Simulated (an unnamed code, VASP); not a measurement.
**Two plane-wave programs on YAl3N4**

```
Y Al N
1.0
    -3.45777    0.00000    0.00000
     0.00000    6.19552    0.00000
     1.72888   -3.09776   -4.33890
Y Al N
1 3 4
Cartesian
  0.0000 2.0402 0.0000
  -1.7289 5.1945 0.0000
  -1.7289 1.0482 -2.2619
  0.0000 4.1460 -2.0770
  -1.7289 -1.0257 -2.0485
  0.0000 2.0720 -2.2904
  -1.7289 0.8270 0.0000
  0.0000 4.2843 0.0000
```

Alike in both runs: functional r2SCAN; k mesh 6 × 6 × 6; occupations gaussian, width 0.1 eV; no spin polarisation.

The unnamed code relaxed the structure, and its values are those at the end. VASP's run is a single point on that final structure, the one shown.

|  | VASP | unnamed code |
| --- | --- | --- |
| version | VASP 6.6.1 | unnamed code |
| potentials or method | VASP PAW PBE potentials, release 64 (Y_sv, Al, N) | scalar-relativistic, plane waves, PAW |
| plane-wave cutoff (eV) | 660 | 600 |
| valence electrons in the cell | 40 | 40 |

|  | VASP | unnamed code | unnamed code less VASP |
| --- | --- | --- | --- |
| gap on the k mesh at the Fermi level (eV) | 2.44 | 2.41 | -0.028 |
| least direct gap on the mesh (eV) | 2.44 | 2.41 | -0.028 |
| pressure (GPa) | -0.1 | 0.1 | +0.21 |
| rms of the force components (eV/Å) | 0.012 | 0.006 | -0.0054 |

VASP's potentials were made for PBE, not for r2SCAN. The functional is the same, so the differences come from potentials, cutoffs and numerics.

How long it took:

- unnamed code: 58 s of wall time on 8 threads of an Intel Xeon Platinum 8259CL (Skylake/Cascade Lake), started by `dft run input.yaml --threads 8 --pin off --max-ram 22528MiB --backend cpu --events-out ev --progress --plain --runs-dir out`.

Each time is that of a single run on a host shared with other jobs, which can slow it. The unnamed code's time covers its whole relaxation, of 8 steps. The unnamed code was a development build.
